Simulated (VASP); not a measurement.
Set up this calculation in VASP 6.6.1, as the native input.

| Property | Result |
| --- | --- |
| Task | single point |
| Functional | r2SCAN |
| Potentials or basis | VASP PAW PBE potentials, release 64 (Zr_sv) |
| Cutoff | 520 eV |
| k mesh | 9 × 9 × 9 |
| Occupations | fermi-dirac, width 0.05 eV |
| Spin | collinear spin |
| Starting moments | [1.431, 1.431] μB |
| Dipole correction | no |
| Further INCAR settings | ALGO = Normal; EDIFF = 1e-06; NBANDS = 23 |

Zr:

```
CELL_PARAMETERS angstrom
0.00000 3.32984 3.32984
3.32984 0.00000 3.32984
3.32984 3.32984 0.00000
ATOMIC_POSITIONS crystal
Zr 0.12500 0.12500 0.12500
Zr 0.87500 0.87500 0.87500
```

This isn't the form of Zr at room conditions, which is hcp.

These files were run (other wordings do the same):

POSCAR

```
Zr
1.0
    0.0000000000      3.3298371424      3.3298371424
    3.3298371424      0.0000000000      3.3298371424
    3.3298371424      3.3298371424      0.0000000000
Zr
2
Direct
    0.1250000000      0.1250000000      0.1250000000
    0.8750000000      0.8750000000      0.8750000000
```

INCAR.step1

```
  ALGO = Normal
  EDIFF = 1E-4
  ENCUT = 520
  GGA = PE
  ISMEAR = -1
  ISPIN = 2
  LASPH = T
  LCHARG = F
  LMAXMIX = 4
  LREAL = F
  LWAVE = T
  MAGMOM = 1.431 1.431
  NBANDS = 23
  NELM = 150
  PREC = Accurate
  SIGMA = 0.05
```

INCAR.step2

```
  ALGO = Normal
  EDIFF = 1E-6
  ENCUT = 520
  ISIF = 2
  ISMEAR = -1
  ISPIN = 2
  ISTART = 1
  LASPH = T
  LCHARG = F
  LMAXMIX = 4
  LMIXTAU = T
  LORBIT = 11
  LREAL = F
  LWAVE = F
  MAGMOM = 1.431 1.431
  METAGGA = R2SCAN
  NBANDS = 23
  NELM = 150
  PREC = Accurate
  SIGMA = 0.05
```

KPOINTS

```
k-points
0
Gamma
  9 9 9
```

Potentials or basis: VASP PAW PBE potentials, release 64 (Zr_sv).

Run with:

```console
$ cat potpaw_PBE.64/Zr_sv/POTCAR > POTCAR
$ cp INCAR.step1 INCAR
$ mpirun -np 1 vasp_std > vasp.out
$ cp INCAR.step2 INCAR
$ mpirun -np 1 vasp_std > vasp.out
```

It gave:

* Pressure: 0.1 GPa
* Net moment: 4.52 μB per cell
* Site moments: Zr +1.53 μB
* Valence electrons inside the program's atomic spheres: Zr 9.90

Caveat: the PAW data sets were made with another functional, which shifts forces and pressure a little.

It took 9.3 min on 1 thread of Intel(R) Xeon(R) Platinum 8488C (Sapphire Rapids) (shared host), peak memory 0.3 GiB.
